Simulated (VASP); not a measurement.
# RbScS2 (P1) in VASP: further runs

RbScS2 is run at these levels: PBE; tasks: single point, molecular dynamics.

Everything below comes from runs of VASP 6.6.1. Logs are shortened: lines on timing, memory, paths and dates and some standing lists are left out, and cuts for length are marked.

## 1. The cell of the first run

The typed cell holds 4 atoms: a = 3.646 Å, b = 3.731 Å, c = 7.597 Å, α = 104.81°, β = 102.37°, γ = 60.54°.

## 2. Single point, PBE

File INCAR:

```
ALGO = Normal
EDIFF = 1E-6
ENCUT = 520
GGA = PE
ISIF = 2
ISMEAR = -1
LASPH = T
LCHARG = T
LELF = T
LREAL = F
LVHAR = T
LWAVE = F
NBANDS = 24
NELM = 100
PREC = Accurate
SIGMA = 0.05
```

File KPOINTS:

```
k-points
0
Gamma
  5 5 2
```

File POSCAR:

```
RbScS2
1.0
    1.8163450000      3.1605380000      0.0501470000
   -1.9012510000      3.2095590000     -0.0253010000
    0.1770740000     -2.0950770000      7.3004360000
Rb Sc S
1 1 2
Direct
    0.0295611717      0.0209874355      0.0039762829
    0.4280712382      0.5778798910      0.5001506007
    0.2735188668      0.2789556700      0.7030287926
    0.8370333916      0.7490949596      0.3069401797
```

Potentials or basis: VASP PAW PBE potentials, release 64 (Rb_sv, Sc_sv, S).

Started as:

```bash
> cat potpaw_PBE.64/Rb_sv/POTCAR potpaw_PBE.64/Sc_sv/POTCAR potpaw_PBE.64/S/POTCAR > POTCAR
> mpirun -np 1 vasp_std > vasp.out
```

OUTCAR:

```text
EDIFF = 1E-6
   ENCUT = 520
   GGA = PE
   ISIF = 2
   ISMEAR = -1
   LASPH = T
   LREAL = F
   NELM = 100
   PREC = Accurate

 ion  position               nearest neighbor table
   1  0.030  0.021  0.004-   4 2.96   3 2.98   4 3.07   3 3.09   3 3.13   4 3.22   2 4.03   2 4.15
                             2 4.19   2 4.29   2 4.35   2 4.45
   2  0.428  0.578  0.500-   4 2.23   3 2.41   3 2.53   4 2.67   4 2.83   3 2.93   1 4.03   1 4.15
                             1 4.19   1 4.29   1 4.35   1 4.45
   3  0.274  0.279  0.703-   2 2.41   2 2.53   2 2.93   1 2.98   1 3.09   1 3.13
   4  0.837  0.749  0.307-   2 2.23   2 2.67   2 2.83   1 2.96   1 3.07   1 3.22

  LATTYP: Found a triclinic cell.
 ALAT       =     3.6456308549
 B/A-ratio  =     1.0200387235
 C/A-ratio  =     2.3266161682
 COS(alpha) =     0.0217411505
 COS(beta)  =     0.4542406876
 COS(gamma) =     0.4869300946

  Lattice vectors:

 A1 = (  -1.8163450000,  -3.1605380000,  -0.0501470000)
 A2 = (  -3.7175960000,   0.0490210000,  -0.0754480000)
 A3 = (  -0.0921680000,  -4.2750200000,  -7.3252820000)

Analysis of symmetry for initial positions (statically):
=====================================================================
 Subroutine PRICEL returns:
 Original cell was already a primitive cell.

 Routine SETGRP: Setting up the symmetry group for a
 triclinic supercell.

 Subroutine GETGRP returns: Found  1 space group operations
 (whereof  1 operations were pure point group operations)
 out of a pool of  2 trial point group operations.

The static configuration has the point symmetry C_1 .

Analysis of symmetry for dynamics (positions and initial velocities):
=====================================================================
 Subroutine PRICEL returns:
 Original cell was already a primitive cell.

 Routine SETGRP: Setting up the symmetry group for a
 triclinic supercell.

 Subroutine GETGRP returns: Found  1 space group operations
 (whereof  1 operations were pure point group operations)
 out of a pool of  2 trial point group operations.

The dynamic configuration has the point symmetry C_1 .

 Subroutine INISYM returns: Found  1 space group operations
 (whereof  1 operations are pure point group operations),
 and found     1 'primitive' translations

----------------------------------------------------------------------------------------

                                     Primitive cell

  volume of cell :      86.4881

  direct lattice vectors                    reciprocal lattice vectors
     1.816345000  3.160538000  0.050147000     0.270305199  0.160432330  0.039484499
    -1.901251000  3.209559000 -0.025301000    -0.267994992  0.153214566  0.050469761
     0.177074000 -2.095077000  7.300436000    -0.002785524 -0.000571023  0.136881812

  length of vectors
     3.645630855  3.730504588  7.597175043     0.316800345  0.312799002  0.136911342

  position of ions in fractional coordinates (direct lattice)
     0.029561172  0.020987435  0.003976283
     0.428071238  0.577879891  0.500150601
     0.273518867  0.278955670  0.703028793
     0.837033392  0.749094960  0.306940180

  ion indices of the primitive-cell ions
   primitive index   ion index
                 1           1
                 2           2
                 3           3
                 4           4

----------------------------------------------------------------------------------------

 KPOINTS: k-points

Automatic generation of k-mesh.
 Grid dimensions read from file:
 generate k-points for:    5    5    2

 Generating k-lattice:

  Cartesian coordinates                     Fractional coordinates (reciprocal lattice)
     0.054061040  0.032086466  0.007896900     0.200000000  0.000000000 -0.000000000
    -0.053598998  0.030642913  0.010093952    -0.000000000  0.200000000  0.000000000
    -0.001392762 -0.000285512  0.068440906     0.000000000  0.000000000  0.500000000

  Length of vectors
     0.063360069  0.062559800  0.068455671

  Shift w.r.t. Gamma in fractional coordinates (k-lattice)
     0.000000000  0.000000000  0.000000000

 Subroutine IBZKPT returns following result:
 ===========================================

 Found     26 irreducible k-points:

 Following reciprocal coordinates:
            Coordinates               Weight
  0.000000  0.000000  0.000000      1.000000
  0.200000  0.000000 -0.000000      2.000000
  0.400000  0.000000 -0.000000      2.000000
  0.000000  0.200000 -0.000000      2.000000
  0.200000  0.200000  0.000000      2.000000
  0.400000  0.200000 -0.000000      2.000000
[... 16 lines left out ...]
  0.200000  0.400000  0.500000      2.000000
  0.400000  0.400000  0.500000      2.000000
 [... further k-points ...]
   k-points           NKPTS =     26   k-points in BZ     NKDIM =     26   number of bands    NBANDS=     24
   number of dos      NEDOS =    301   number of ions     NIONS =      4
   total plane-waves  NPLWV =  47040
   dimension x,y,z NGX =    28 NGY =   28 NGZ =   60
   dimension x,y,z NGXF=    56 NGYF=   56 NGZF=  120
   ions per type =               1   1   2
   NGX,Y,Z   is equivalent  to a cutoff of  12.77, 12.48, 13.13 a.u.
   NGXF,Y,Z  is equivalent  to a cutoff of  25.54, 24.96, 26.26 a.u.
 SYSTEM =  unknown system
   PREC   = accura    normal or accurate (medium, high low for compatibility)
   ISTART =      0    job   : 0-new  1-cont  2-samecut
   ICHARG =      2    charge: 1-file 2-atom 10-const
   ISPIN  =      1    spin polarized calculation?
   LNONCOLLINEAR =      F non collinear calculations
   LSORBIT =      F    spin-orbit coupling
   LASPH  =      T    aspherical Exc in radial PAW
   ENCUT  =  520.0 eV  38.22 Ry    6.18 a.u.   6.78  6.94 14.13*2*pi/ulx,y,z
   NELM   =    100;   NELMIN=  2; NELMDL= -5     # of ELM steps
   EDIFF  = 0.1E-05   stopping-criterion for ELM
   LREAL  =      F    real-space projection
   EDIFFG = 0.1E-04   stopping-criterion for IOM
   NSW    =      0    number of steps for IOM
   IBRION =     -1    ionic relax: 0-MD 1-quasi-New 2-CG
   NFREE  =      0    steps in history (QN), initial steepest desc. (CG)
   ISIF   =      2    stress and relaxation
   ISYM   =      2    0-nonsym 1-usesym 2-fastsym
   POTIM  = 0.5000    time-step for ionic-motion
   TEBEG  =    0.0;   TEEND  =   0.0 temperature during run
   PSTRESS=    0.0 pullay stress
   NELECT =      32.0000    total number of electrons
   NUPDOWN=      -1.0000    fix difference up-down
   EMIN   =  10.00;   EMAX   =-10.00  energy-range for DOS
   EFERMI =   0.00;   METHOD = LEGACY
   ISMEAR =    -1;   SIGMA  =   0.05  broadening in eV -4-tet -1-fermi 0-gaus
   EFERMI_NEDOS =   21; number of points for ismear=-14 and -15
   IALGO  =     38    algorithm
   IMIX   =      4    mixing-type and parameters
     AMIX     =   0.40;   BMIX     =  1.00
     AMIX_MAG =   1.60;   BMIX_MAG =  1.00
  volume/ion in A,a.u.               =      21.62       145.91
  Fermi-wavevector in a.u.,A,eV,Ry     =   1.175275  2.220947 18.793332  1.381271
  Thomas-Fermi vector in A             =   2.311658
   LORBIT       =      0    0 simple, 1 ext, 2 COOP (PROOUT), +10 PAW based schemes
   GGA     = PE    functional components
   LHFCALC =     F    Hartree Fock is set to
   AEXX    =    0.0000 exact exchange contribution
   IVDW    =     0    specifies the selected vdW correction
   LEPSILON=     F    determine dielectric tensor
   LRPA    =     F    only Hartree local field effects (RPA)
 non-spin polarized calculation
  energy-cutoff  :      520.00
  volume of cell :       86.49
 maximum number of plane-waves:      2343
   NGX = 13   NGY = 13   NGZ = 29

 number of electron      32.0000000 magnetization

 Free energy of the ion-electron system (eV)
  ---------------------------------------------------
  ext. energy  EPLUGINS =         0.00000000
  ---------------------------------------------------
  free energy    TOTEN  =       -21.40351033 eV

  energy without entropy =      -21.40351033  energy(sigma->0) =      -21.40351033

 E-fermi :   4.2964     XC(G=0):  -9.6948

 val. band max:        3.3123899894   @ k =   0.0000   0.0000   0.0000
 cond. band min:       5.2826753381   @ k =   0.4000   0.0000   0.5000
 fundamental gap:      1.9702853487
 Fermi energy:         4.2964467677

 k-point     1 :       0.0000    0.0000    0.0000
  band No.  band energies     occupation
      1     -45.1117      2.00000
      2     -23.8127      2.00000
      3     -23.7523      2.00000
      4     -23.7116      2.00000
      5     -22.6859      2.00000
      6      -8.8357      2.00000
[... 16 lines left out ...]
     23       9.5705      0.00000
     24       9.8020      0.00000

 k-point     2 :       0.2000    0.0000   -0.0000
  band No.  band energies     occupation
      1     -45.1082      2.00000
      2     -23.8163      2.00000
      3     -23.7814      2.00000
      4     -23.7224      2.00000
      5     -22.6343      2.00000
      6      -8.6270      2.00000
[... 16 lines left out ...]
     23       9.5292      0.00000
     24      10.8063      0.00000

 k-point     3 :       0.4000    0.0000   -0.0000
  band No.  band energies     occupation
      1     -45.1027      2.00000
      2     -23.8717      2.00000
      3     -23.7798      2.00000
      4     -23.7381      2.00000
      5     -22.5489      2.00000
      6      -8.4559      2.00000
[... 16 lines left out ...]
     23       9.9502      0.00000
     24      11.0604      0.00000

 k-point     4 :       0.0000    0.2000   -0.0000
  band No.  band energies     occupation
      1     -45.1088      2.00000
      2     -23.8089      2.00000
      3     -23.7743      2.00000
      4     -23.7321      2.00000
      5     -22.6393      2.00000
      6      -8.6924      2.00000
[... 16 lines left out ...]
     23       9.5733      0.00000
     24      10.6562      0.00000

 k-point     5 :       0.2000    0.2000    0.0000
  band No.  band energies     occupation
      1     -45.1082      2.00000
      2     -23.8102      2.00000
      3     -23.7685      2.00000
      4     -23.7426      2.00000
      5     -22.6347      2.00000
      6      -8.7386      2.00000
[... 16 lines left out ...]
     23       9.6614      0.00000
     24      10.8116      0.00000

 k-point     6 :       0.4000    0.2000   -0.0000
  band No.  band energies     occupation
      1     -45.1036      2.00000
      2     -23.8485      2.00000
      3     -23.7797      2.00000
      4     -23.7512      2.00000
      5     -22.5645      2.00000
      6      -8.3755      2.00000
[... 16 lines left out ...]
     23       9.4527      0.00000
     24      10.7338      0.00000
[... 379 lines left out ...]
 k-point    21 :      -0.2000    0.2000    0.5000
  band No.  band energies     occupation
      1     -45.1044      2.00000
      2     -23.8387      2.00000
      3     -23.7842      2.00000
      4     -23.7472      2.00000
      5     -22.5719      2.00000
      6      -8.4212      2.00000
[... 16 lines left out ...]
     23       9.6222      0.00000
     24      10.8011      0.00000

 k-point    22 :       0.0000    0.4000    0.5000
  band No.  band energies     occupation
      1     -45.1041      2.00000
      2     -23.8401      2.00000
      3     -23.7876      2.00000
      4     -23.7493      2.00000
      5     -22.5624      2.00000
      6      -8.4718      2.00000
[... 16 lines left out ...]
     23       9.8169      0.00000
     24      10.2164      0.00000

 k-point    23 :       0.2000    0.4000    0.5000
  band No.  band energies     occupation
      1     -45.1044      2.00000
      2     -23.8098      2.00000
      3     -23.7950      2.00000
      4     -23.7670      2.00000
      5     -22.5727      2.00000
      6      -8.4094      2.00000
[... 16 lines left out ...]
     23       9.4309      0.00000
     24      10.8551      0.00000

 k-point    24 :       0.4000    0.4000    0.5000
  band No.  band energies     occupation
      1     -45.1027      2.00000
      2     -23.8490      2.00000
      3     -23.7782      2.00000
      4     -23.7652      2.00000
      5     -22.5501      2.00000
      6      -8.4376      2.00000
[... 16 lines left out ...]
     23      10.0755      0.00000
     24      10.8968      0.00000

 [... further k-points ...]

------------------------ aborting loop because EDIFF is reached ----------------------------------------

  FORCE on cell =-STRESS in cart. coord.  units (eV):
  Direction    XX          YY          ZZ          XY          YZ          ZX
  --------------------------------------------------------------------------------------
  -------------------------------------------------------------------------------------
  Total        5.8233171      5.5939348      6.9397927      0.9028366      0.5572775      1.4655405
  in kB      107.8760059    103.6267372    128.5585360     16.7249018     10.3234756     27.1489003
  external PRESSURE =     113.3537597 kB  Pullay stress =       0.0000000 kB

 VOLUME and BASIS-vectors are now :
 -----------------------------------------------------------------------------
  energy-cutoff  :      520.00
  volume of cell :       86.49
      direct lattice vectors                 reciprocal lattice vectors
     1.816345000  3.160538000  0.050147000     0.270305199  0.160432330  0.039484499
    -1.901251000  3.209559000 -0.025301000    -0.267994992  0.153214566  0.050469761
     0.177074000 -2.095077000  7.300436000    -0.002785524 -0.000571023  0.136881812

 POSITION                                       TOTAL-FORCE (eV/Angst)
 -----------------------------------------------------------------------------------
      0.01449      0.15246      0.02998         0.070189      0.054668     -0.084424
     -0.23261      2.15982      3.65816         2.214195      1.708334      1.335910
      0.09093      0.28689      5.13907        -0.116470     -0.846876     -0.367990
      0.15048      4.40668      2.26382        -2.167915     -0.916125     -0.883495
 -----------------------------------------------------------------------------------
    total drift:                               -0.000380      0.000005      0.000169

  FREE ENERGIE OF THE ION-ELECTRON SYSTEM (eV)
  ---------------------------------------------------
  free  energy   TOTEN  =       -21.4035103264 eV

  energy  without entropy=      -21.4035103260  energy(sigma->0) =      -21.40351033
```

It took 82 s on 1 thread of Intel Xeon Platinum 8488C (Sapphire Rapids), shared host; peak memory 0.22 GiB.

What came out:

| Property | Result |
| --- | --- |
| Free energy | -21.4035 eV |
| Pressure | 11.3 GPa |
| Largest force | 3.099 eV/Å |
| Band gap on the k mesh | 1.97 eV (least direct gap 2.65 eV) |

Forces on the atoms (eV/Å):
```
Rb   0.070  0.055 -0.084
Sc   2.214  1.708  1.336
S   -0.116 -0.847 -0.368
S   -2.168 -0.916 -0.883
```

Caveat: the k points lie up to 0.43 Å⁻¹ apart; an odd mesh through Γ misses points on the zone boundary, where band edges can lie; forces of over 1 eV/Å act on the atoms, so gaps and moduli don't describe the material at rest.

## 3. Single point, PBE

Edit INCAR of step 2 so:

```diff
@@ -7,6 +7,4 @@
 LASPH = T
-LCHARG = T
-LELF = T
+LCHARG = F
 LREAL = F
-LVHAR = T
 LWAVE = F
```

KPOINTS is that of step 2.

File POSCAR:

```
RbScS2
1.0
    1.8163450000      3.1605380000      0.0501470000
   -1.9012510000      3.2095590000     -0.0253010000
    0.1770740000     -2.0950770000      7.3004360000
Rb Sc S
1 1 2
Direct
    0.0356605896      0.0169607732      0.0044543713
    0.4305014426      0.5816409533      0.5031529270
    0.2718257172      0.2772059434      0.7005534112
    0.8190585929      0.7563053534      0.3039312927
```

Potentials or basis: VASP PAW PBE potentials, release 64 (Rb_sv, Sc_sv, S).

Started as:

```bash
> cat potpaw_PBE.64/Rb_sv/POTCAR potpaw_PBE.64/Sc_sv/POTCAR potpaw_PBE.64/S/POTCAR > POTCAR
> mpirun -np 1 vasp_std > vasp.out
```

It took 78 s on 1 thread of Intel Xeon Platinum 8488C (Sapphire Rapids), shared host; peak memory 0.22 GiB.

The run converged. Its results:

```
Free energy            : -21.5608 eV
Pressure               : 10.4 GPa
Largest force          : 2.119 eV/Å
Band gap on the k mesh : 2.05 eV (least direct gap 2.67 eV)
```

Forces in eV/Å, atoms in the order of the input:
```
Rb   0.001  0.033 -0.075
Sc   1.657  1.287  0.296
S   -0.208 -0.848 -0.105
S   -1.450 -0.472 -0.116
```

Stress tensor (GPa, compression positive):
```
 9.56  0.62  0.89
 0.62 10.14 -0.06
 0.89 -0.06 11.51
```

Levels at points of the mesh, in eV from the valence-band top:
```
           k point  band 13  band 14  band 15  band 16  band 17  band 18  band 19  band 20
(0.00, 0.00, 0.00)    -1.42    -0.25    -0.19     0.00     2.67     3.14     3.33     4.17
(0.00, 0.00, 0.50)    -1.43    -0.83    -0.34    -0.09     3.06     3.15     3.21     3.91
```

Caveat: the k points lie up to 0.43 Å⁻¹ apart; an odd mesh through Γ misses points on the zone boundary, where band edges can lie; forces of over 1 eV/Å act on the atoms, so gaps and moduli don't describe the material at rest.

(Continued in part 2 of 2.)
